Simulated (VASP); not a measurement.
# NbSnSe4 (Cmmm) in VASP: further runs

NbSnSe4 is run at these levels: PBE; tasks: single point.

Everything below comes from runs of VASP 6.6.1. Logs are shortened: lines on timing, memory, paths and dates and some standing lists are left out, and cuts for length are marked.

## Step 1: The cell of the first run

It takes space group Cmmm (No. 65, orthorhombic). The conventional cell has a = 9.061 Å, b = 9.157 Å, c = 3.909 Å, α = 90.00°, β = 90.00°, γ = 90.00°. Nb (site symmetry mmm) has 6 Se at 2.57 to 2.60 Å within 3.4 Å. Sn (site symmetry mmm) has 6 Se at 2.77 to 2.86 Å within 3.7 Å. Within 3.4 Å of Se (site symmetry m2m) lie 2 Nb at 2.60 Å and 1 Sn at 2.86 Å. Se (site symmetry 2mm) has 1 Nb at 2.57 Å and 2 Sn at 2.77 Å within 3.4 Å.

## Step 2: Single point, PBE

INCAR

```
ALGO = Normal ; EDIFF = 1E-6
ENCUT = 500 ; GGA = PE
GGA_COMPAT = F ; ISIF = 2
ISMEAR = 0 ; LASPH = T
LCHARG = T ; LELF = T
LREAL = F ; LVHAR = T
LWAVE = F ; NBANDS = 34
NELM = 120 ; PREC = Accurate
SIGMA = 0.15
```

KPOINTS

```
k-points
0
Gamma
  2 2 3
```

POSCAR

```
NbSnSe4
1.0
    4.5782780469     -4.5305739917      0.0000000000
    4.5782780469      4.5305739917      0.0000000000
    0.0000000000      0.0000000000      3.9089117270
Nb Sn Se
1 1 4
Direct
    0.5000000000      0.5000000000      0.5000000000
    0.0000000000      0.0000000000      0.0000000000
    0.6877041538      0.6877041538      0.0000000000
    0.7831960047      0.2168039953      0.5000000000
    0.2168039953      0.7831960047      0.5000000000
    0.3122958462      0.3122958462      0.0000000000
```

Potentials or basis: VASP PAW PBE potentials, release 64 (Nb_sv, Sn_d, Se).

Started as:

```sh
cat potpaw_PBE.64/Nb_sv/POTCAR potpaw_PBE.64/Sn_d/POTCAR potpaw_PBE.64/Se/POTCAR > POTCAR
mpirun -np 1 vasp_std > vasp.out
```

OUTCAR:

```text
EDIFF = 1E-6
   ENCUT = 500
   GGA = PE
   ISIF = 2
   ISMEAR = 0
   LASPH = T
   LREAL = F
   NELM = 120
   PREC = Accurate

 ion  position               nearest neighbor table
   1  0.500  0.500  0.500-   4 2.57   5 2.57   3 2.60   6 2.60   3 2.60   6 2.60
   2  0.000  0.000  0.000-   4 2.77   5 2.77   4 2.77   5 2.77   3 2.86   6 2.86
   3  0.688  0.688  0.000-   1 2.60   1 2.60   2 2.86
   4  0.783  0.217  0.500-   1 2.57   2 2.77   2 2.77
   5  0.217  0.783  0.500-   1 2.57   2 2.77   2 2.77
   6  0.312  0.312  0.000-   1 2.60   1 2.60   2 2.86

  LATTYP: Found a base centered orthorhombic cell.
 ALAT       =     9.0611479834
 B/A-ratio  =     1.0105293623
 C/A-ratio  =     0.4313925492

  Lattice vectors:

 A1 = (  -4.5782780469,  -4.5305739917,   0.0000000000)
 A2 = (   4.5782780469,  -4.5305739917,   0.0000000000)
 A3 = (   0.0000000000,   0.0000000000,   3.9089117270)

Analysis of symmetry for initial positions (statically):
=====================================================================
 Subroutine PRICEL returns:
 Original cell was already a primitive cell.

 Routine SETGRP: Setting up the symmetry group for a
 base centered orthorhombic supercell.

 Subroutine GETGRP returns: Found  8 space group operations
 (whereof  8 operations were pure point group operations)
 out of a pool of  8 trial point group operations.

The static configuration has the point symmetry D_2h.

Analysis of symmetry for dynamics (positions and initial velocities):
=====================================================================
 Subroutine PRICEL returns:
 Original cell was already a primitive cell.

 Routine SETGRP: Setting up the symmetry group for a
 base centered orthorhombic supercell.

 Subroutine GETGRP returns: Found  8 space group operations
 (whereof  8 operations were pure point group operations)
 out of a pool of  8 trial point group operations.

The dynamic configuration has the point symmetry D_2h.

 Subroutine INISYM returns: Found  8 space group operations
 (whereof  8 operations are pure point group operations),
 and found     1 'primitive' translations

----------------------------------------------------------------------------------------

                                     Primitive cell

  volume of cell :     162.1591

[... 78 lines left out ...]
   LREAL  =      F    real-space projection
   EDIFFG = 0.1E-04   stopping-criterion for IOM
   NSW    =      0    number of steps for IOM
   IBRION =     -1    ionic relax: 0-MD 1-quasi-New 2-CG
   NFREE  =      0    steps in history (QN), initial steepest desc. (CG)
   ISIF   =      2    stress and relaxation
   ISYM   =      2    0-nonsym 1-usesym 2-fastsym
   POTIM  = 0.5000    time-step for ionic-motion
   TEBEG  =    0.0;   TEEND  =   0.0 temperature during run
   PSTRESS=    0.0 pullay stress
   NELECT =      51.0000    total number of electrons
   NUPDOWN=      -1.0000    fix difference up-down
   EMIN   =  10.00;   EMAX   =-10.00  energy-range for DOS
   EFERMI =   0.00;   METHOD = LEGACY
   ISMEAR =     0;   SIGMA  =   0.15  broadening in eV -4-tet -1-fermi 0-gaus
   EFERMI_NEDOS =   21; number of points for ismear=-14 and -15
   IALGO  =     38    algorithm
   IMIX   =      4    mixing-type and parameters
     AMIX     =   0.40;   BMIX     =  1.00
     AMIX_MAG =   1.60;   BMIX_MAG =  1.00
  volume/ion in A,a.u.               =      27.03       182.38
  Fermi-wavevector in a.u.,A,eV,Ry     =   1.113314  2.103859 16.863997  1.239469
  Thomas-Fermi vector in A             =   2.249898
   LORBIT       =      0    0 simple, 1 ext, 2 COOP (PROOUT), +10 PAW based schemes
   GGA     = PE    functional components
   LHFCALC =     F    Hartree Fock is set to
   AEXX    =    0.0000 exact exchange contribution
   IVDW    =     0    specifies the selected vdW correction
   LEPSILON=     F    determine dielectric tensor
   LRPA    =     F    only Hartree local field effects (RPA)
 non-spin polarized calculation
 Gauss-broadening in eV      SIGMA  =   0.15
  energy-cutoff  :      500.00
  volume of cell :      162.16
 maximum number of plane-waves:      4138
 NGX is ok and might be reduce to    48
   NGX = 23   NGY = 23   NGZ = 15

 number of electron      51.0000007 magnetization

 Free energy of the ion-electron system (eV)
  ---------------------------------------------------
  ext. energy  EPLUGINS =         0.00000000
  ---------------------------------------------------
  free energy    TOTEN  =       -30.31123602 eV

  energy without entropy =      -30.28513678  energy(sigma->0) =      -30.29818640

 E-fermi :   3.9541     XC(G=0):  -9.2430

 val. band max:        3.8895051502   @ k =   0.5000   0.0000   0.0000
 cond. band min:       4.1511660872   @ k =   0.0000   0.0000   0.0000
 fundamental gap:      0.2616609370
 Fermi energy:         3.9541187647

 k-point     1 :       0.0000    0.0000    0.0000
  band No.  band energies     occupation
      1     -52.0480      2.00000
      2     -28.1100      2.00000
      3     -28.0671      2.00000
      4     -28.0366      2.00000
      5     -17.7165      2.00000
      6     -17.6610      2.00000
[... 211 lines left out ...]
     33       8.9692      0.00000
     34       9.5005      0.00000

------------------------ aborting loop because EDIFF is reached ----------------------------------------

  FORCE on cell =-STRESS in cart. coord.  units (eV):
  Direction    XX          YY          ZZ          XY          YZ          ZX
  --------------------------------------------------------------------------------------
  -------------------------------------------------------------------------------------
  Total        0.1510683      0.0193110     -0.0199716      0.0000000      0.0000000      0.0000000
  in kB        1.4925976      0.1907978     -0.1973255      0.0000000      0.0000000      0.0000000
  external PRESSURE =       0.4953566 kB  Pullay stress =       0.0000000 kB

 VOLUME and BASIS-vectors are now :
 -----------------------------------------------------------------------------
  energy-cutoff  :      500.00
  volume of cell :      162.16
      direct lattice vectors                 reciprocal lattice vectors
     4.578278047 -4.530573992  0.000000000     0.109211366 -0.110361292  0.000000000
     4.578278047  4.530573992  0.000000000     0.109211366  0.110361292  0.000000000
     0.000000000  0.000000000  3.908911727     0.000000000  0.000000000  0.255825680

 POSITION                                       TOTAL-FORCE (eV/Angst)
 -----------------------------------------------------------------------------------
      4.57828      0.00000      1.95446        -0.000000      0.000000      0.000000
      0.00000      0.00000      0.00000         0.000000      0.000000      0.000000
      6.29700      0.00000      0.00000        -0.008868      0.000000      0.000000
      4.57828     -2.56608      1.95446         0.000000     -0.005615     -0.000000
      4.57828      2.56608      1.95446         0.000000      0.005615      0.000000
      2.85955      0.00000      0.00000         0.008868      0.000000     -0.000000
 -----------------------------------------------------------------------------------
    total drift:                               -0.000000     -0.000000      0.000000

  FREE ENERGIE OF THE ION-ELECTRON SYSTEM (eV)
  ---------------------------------------------------
  free  energy   TOTEN  =       -30.3112360189 eV

  energy  without entropy=      -30.2851367781  energy(sigma->0) =      -30.29818640
```

stdout:

```text
POSCAR found type information on POSCAR NbSnSe
 POSCAR found :  3 types and       6 ions
 scaLAPACK will be used
 LDA part: xc-table for (Slater+PW92), standard interpolation
 POSCAR, INCAR and KPOINTS ok, starting setup
 FFT: planning ... GRIDC
 FFT: planning ... GRID_SOFT
 FFT: planning ... GRID
 WAVECAR not read
 entering main loop
```

Wall time 46 s (1 thread of Intel Xeon 6975P-C, shared host); peak memory 0.25 GiB.

What came out:

```
Free energy   : -30.3112 eV
Pressure      : 0.0 GPa
Largest force : 0.009 eV/Å
```

Forces on the atoms (eV/Å):
```
Nb   0.000  0.000  0.000
Sn   0.000  0.000  0.000
Se  -0.009  0.000  0.000
Se   0.000 -0.006  0.000
Se   0.000  0.006  0.000
Se   0.009  0.000  0.000
```

Levels at points of the mesh, in eV from the Fermi level:
```tsv
k point	band 23	band 24	band 25	band 26	band 27	band 28	band 29	band 30
(0.00, 0.00, 0.00)	-0.67	-0.56	-0.35	0.20	0.60	0.98	1.11	3.04
(0.50, 0.00, 0.00)	-0.93	-0.52	-0.51	-0.06	0.27	1.00	1.25	2.64
(0.50, 0.50, 0.00)	-1.45	-1.42	-1.28	-0.92	0.23	1.01	1.92	3.70
```

Caveat: the k points lie up to 0.54 Å⁻¹ apart; spin-orbit coupling is left out, which moves the levels of the heavy elements.

## Step 3: Single point, PBE

This run uses another cell than the first one, of 23.73 Å³/atom, 0.878 times its volume.

INCAR

```
SYSTEM = NbSnSe4
  PREC = Accurate
  ENCUT = 500
  EDIFF = 1E-6
  ISMEAR = 0
  SIGMA = 0.15
  LREAL = .FALSE.
  LASPH = .TRUE.
  NELM = 120
  ALGO = Normal
  ISIF = 2
  LWAVE = .FALSE.
  LCHARG = .FALSE.
  GGA = PE
  NBANDS = 34
  GGA_COMPAT = .FALSE.
```

KPOINTS

```
Automatic mesh
0
G
  3 3 3
  0 0 0
```

POSCAR

```
NbSnSe4
1.0
    3.6031844463     -4.1742873880      0.0000000000
    3.6031844463      4.1742873880      0.0000000000
    0.0000000000      0.0000000000      4.7329315772
Nb Sn Se
1 1 4
Direct
    0.5000000000      0.5000000000      0.5000000000
    0.0000000000      0.0000000000      0.0000000000
    0.6606919561      0.3393080439      0.0000000000
    0.3393080439      0.6606919561      0.0000000000
    0.5000000000      0.0000000000      0.5000000000
    0.0000000000      0.5000000000      0.5000000000
```

Potentials or basis: VASP PAW PBE potentials, release 64 (Nb_sv, Sn_d, Se).

Started as:

```sh
cat potpaw_PBE.64/Nb_sv/POTCAR potpaw_PBE.64/Sn_d/POTCAR potpaw_PBE.64/Se/POTCAR > POTCAR
mpirun -np 1 vasp_std > vasp.out
```

OUTCAR:

```text
SYSTEM = NbSnSe4
   PREC = Accurate
   ENCUT = 500
   EDIFF = 1E-6
   ISMEAR = 0
   LREAL = .FALSE.
   LASPH = .TRUE.
   NELM = 120
   ISIF = 2
   GGA = PE

 ion  position               nearest neighbor table
   1  0.500  0.500  0.500-   3 2.72   4 2.72   3 2.72   4 2.72   5 2.76   6 2.76   5 2.76   6 2.76

   2  0.000  0.000  0.000-   3 2.83   4 2.83
   3  0.661  0.339  0.000-   4 2.68   1 2.72   1 2.72   2 2.83
   4  0.339  0.661  0.000-   3 2.68   1 2.72   1 2.72   2 2.83
   5  0.500  0.000  0.500-   1 2.76   1 2.76
   6  0.000  0.500  0.500-   1 2.76   1 2.76

  LATTYP: Found a base centered orthorhombic cell.
 ALAT       =     7.2063688926
 B/A-ratio  =     1.1584995024
 C/A-ratio  =     0.6567706494

  Lattice vectors:

 A1 = (   3.6031844463,  -4.1742873880,   0.0000000000)
 A2 = (   3.6031844463,   4.1742873880,   0.0000000000)
 A3 = (   0.0000000000,   0.0000000000,   4.7329315772)

Analysis of symmetry for initial positions (statically):
[... 165 lines left out ...]

 val. band max:        5.9084442897   @ k =  -0.3333   0.3333   0.3333
 cond. band min:       6.0099085474   @ k =   0.0000   0.0000   0.0000
 fundamental gap:      0.1014642577
 Fermi energy:         5.9763003128

 k-point     1 :       0.0000    0.0000    0.0000
  band No.  band energies     occupation
      1     -50.0957      2.00000
      2     -26.2417      2.00000
      3     -26.1004      2.00000
      4     -26.0812      2.00000
      5     -16.1669      2.00000
      6     -16.1621      2.00000
[... 285 lines left out ...]
     33       9.2357      0.00000
     34       9.7804      0.00000

------------------------ aborting loop because EDIFF is reached ----------------------------------------

  FORCE on cell =-STRESS in cart. coord.  units (eV):
  Direction    XX          YY          ZZ          XY          YZ          ZX
  --------------------------------------------------------------------------------------
  -------------------------------------------------------------------------------------
  Total        0.3236655      0.1125758     -0.5389365     -0.0000000      0.0000000      0.0000000
  in kB        3.6423190      1.2668540     -6.0648366     -0.0000000      0.0000000      0.0000000
  external PRESSURE =      -0.3852212 kB  Pullay stress =       0.0000000 kB

 VOLUME and BASIS-vectors are now :
 -----------------------------------------------------------------------------
  energy-cutoff  :      500.00
  volume of cell :      142.37
      direct lattice vectors                 reciprocal lattice vectors
     3.603184446 -4.174287388  0.000000000     0.138766141 -0.119780924  0.000000000
     3.603184446  4.174287388  0.000000000     0.138766141  0.119780924  0.000000000
     0.000000000  0.000000000  4.732931577     0.000000000  0.000000000  0.211285539

 POSITION                                       TOTAL-FORCE (eV/Angst)
 -----------------------------------------------------------------------------------
      3.60318      0.00000      2.36647        -0.000000      0.000000     -0.000000
      0.00000      0.00000      0.00000        -0.000000      0.000000     -0.000000
      3.60318     -1.34155      0.00000        -0.000000      0.018278     -0.000000
      3.60318      1.34155      0.00000        -0.000000     -0.018278      0.000000
      1.80159     -2.08714      2.36647         0.000000      0.000000     -0.000000
      1.80159      2.08714      2.36647        -0.000000      0.000000     -0.000000
 -----------------------------------------------------------------------------------
    total drift:                                0.000000      0.000000     -0.000000

  FREE ENERGIE OF THE ION-ELECTRON SYSTEM (eV)
  ---------------------------------------------------
  free  energy   TOTEN  =       -27.7833805044 eV

  energy  without entropy=      -27.7535099421  energy(sigma->0) =      -27.76844522
```

OSZICAR:

```text
N       E                     dE             d eps       ncg     rms          rms(c)
DAV:   1     0.511365915635E+03    0.51137E+03   -0.22527E+04   544   0.153E+03
DAV:   2     0.504856362998E+02   -0.46088E+03   -0.44323E+03   560   0.467E+02
DAV:   3    -0.242662573549E+02   -0.74752E+02   -0.70406E+02   818   0.160E+02
DAV:   4    -0.298275236900E+02   -0.55613E+01   -0.54274E+01   792   0.414E+01
DAV:   5    -0.300708096851E+02   -0.24329E+00   -0.24207E+00   936   0.744E+00    0.106E+01
DAV:   6    -0.300425118448E+02    0.28298E-01   -0.32275E+01   856   0.182E+01    0.110E+01
DAV:   7    -0.279799439175E+02    0.20626E+01   -0.18925E+01   900   0.164E+01    0.454E+00
DAV:   8    -0.277908009779E+02    0.18914E+00   -0.74279E-01   664   0.414E+00    0.186E+00
DAV:   9    -0.277933721462E+02   -0.25712E-02   -0.24774E-01   952   0.221E+00    0.818E-01
DAV:  10    -0.277831087265E+02    0.10263E-01   -0.44787E-02   744   0.917E-01    0.263E-01
DAV:  11    -0.277833646233E+02   -0.25590E-03   -0.29620E-03   784   0.285E-01    0.591E-02
DAV:  12    -0.277833837797E+02   -0.19156E-04   -0.20190E-04   872   0.760E-02    0.245E-02
DAV:  13    -0.277833826902E+02    0.10895E-05   -0.16753E-05   696   0.254E-02    0.127E-02
DAV:  14    -0.277833805326E+02    0.21576E-05   -0.94220E-06   744   0.173E-02    0.408E-03
DAV:  15    -0.277833805044E+02    0.28209E-07   -0.11053E-06   360   0.505E-03
   1 F= -.27783381E+02 E0= -.27768445E+02  d E =-.298706E-01
```

stdout:

```text
POSCAR found type information on POSCAR NbSnSe
 POSCAR found :  3 types and       6 ions
 scaLAPACK will be used
 LDA part: xc-table for (Slater+PW92), standard interpolation
 POSCAR, INCAR and KPOINTS ok, starting setup
 FFT: planning ... GRIDC
 FFT: planning ... GRID_SOFT
 FFT: planning ... GRID
 WAVECAR not read
 entering main loop
```

It took 42 s on 1 thread of Intel Xeon 6975P-C, shared host; peak memory 0.24 GiB.

What came out:

| Item | Value |
| --- | --- |
| Free energy | -27.7834 eV |
| Pressure | 0.0 GPa |
| Largest force | 0.018 eV/Å |

Forces in eV/Å, atoms in the order of the input:
```
Nb   0.000  0.000  0.000
Sn   0.000  0.000  0.000
Se   0.000  0.018  0.000
Se   0.000 -0.018  0.000
Se   0.000  0.000  0.000
Se   0.000  0.000  0.000
```

Caveat: the k points lie up to 0.44 Å⁻¹ apart; spin-orbit coupling is left out, which moves the levels of the heavy elements.
